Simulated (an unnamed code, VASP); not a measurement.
One calculation of Zr, two programs

```xyz
2
Lattice="3.2320 0.0000 -0.0485 -1.6160 2.7990 0.0242 -0.0772 0.0000 5.1470" Properties=species:S:1:pos:R:3 pbc="T T T"
Zr   -0.0193    1.8660    1.2868
Zr    1.5581    0.9330    3.8360
```

Change from the starting cell: strain -0.0300 x Voigt [0, 0, 0, 0, 1, 0], atoms carried along.

Alike in both runs: task single point; functional LDA; k mesh 18 × 18 × 10; occupations gaussian, width 0.15 eV; no spin polarisation.

|  | VASP | unnamed code |
| --- | --- | --- |
| version | VASP 6.6.1 | unnamed code |
| potentials or method | VASP PAW LDA potentials, release 64 (Zr_sv) | scalar-relativistic, plane waves, PAW |
| plane-wave cutoff (eV) | 520 | 420 |
| valence electrons in the cell | 24 | 24 |

|  | VASP | unnamed code | unnamed code less VASP |
| --- | --- | --- | --- |
| gap on the k mesh at the Fermi level (eV) | none | none | - |
| pressure (GPa) | -6.0 | -6.1 | -0.10 |
| traceless stress, the component that is largest in VASP (GPa) | 0.63 | 0.64 | +0.009 |

LDA's correlation is that of Perdew and Zunger in VASP and of Perdew and Wang (1992) in the unnamed code. A gap of «none» marks a metal or a gap that the smearing closes.
